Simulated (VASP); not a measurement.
The system is CsH.

```xyz
2
Lattice="0.0000 3.1900 3.1900 3.1900 0.0000 3.1900 3.1900 3.1900 0.0000" Properties=species:S:1:pos:R:3 pbc="T T T"
Cs    0.0000    0.0000    0.0000
H     3.1900    3.1900    3.1900
```

| Item | Value |
| --- | --- |
| Program | VASP 6.6.1 |
| Task | relaxation of cell and atoms |
| Functional | PBEsol |
| Potentials or basis | VASP PAW PBE potentials, release 64 (Cs_sv, H) |
| Cutoff | 500 eV |
| k mesh | 5 × 5 × 5 |
| Occupations | fermi-dirac, width 0.02 eV |
| Spin | no spin polarisation |

At the start: pressure -0.5 GPa; volume 32.46 Å³/atom.

Where does the relaxation end?

Over 3 steps the energy falls by 3.2 meV/atom and the volume is 30.52 Å³/atom (-6.0 %); space group Fm-3m (No. 225, to 0.1 Å) before and after.

The path:
```
step  energy change (eV)  largest force (eV/Å)  pressure (GPa)  volume (Å³)
   1              0.0000                0.0000           -0.54        64.92
   2             -0.0030                0.0000           -0.40        63.91
   3             -0.0063                0.0000            0.04        61.03
```

Final structure:
```cif
data_structure
_symmetry_space_group_name_H-M 'P 1'
_symmetry_Int_Tables_number 1
_cell_length_a 4.4194
_cell_length_b 4.4194
_cell_length_c 4.4194
_cell_angle_alpha 60.000
_cell_angle_beta 60.000
_cell_angle_gamma 60.000
_cell_volume 61.03
loop_
_atom_site_label
_atom_site_type_symbol
_atom_site_fract_x
_atom_site_fract_y
_atom_site_fract_z
_atom_site_occupancy
Cs1 Cs 0.00000 0.00000 0.00000 1
H1 H 0.50000 0.50000 0.50000 1
```

Caveat: the PAW data sets were made with another functional, which shifts forces and pressure a little.

Time and hardware: the PBEsol cell relaxation behind this (2 atoms in its input) needed 30 s of wall time on one MPI rank of AMD EPYC 7R43 (Zen 3). Command: `mpirun -np 1 vasp_std > vasp.out`. The host was shared, so the time is rough.
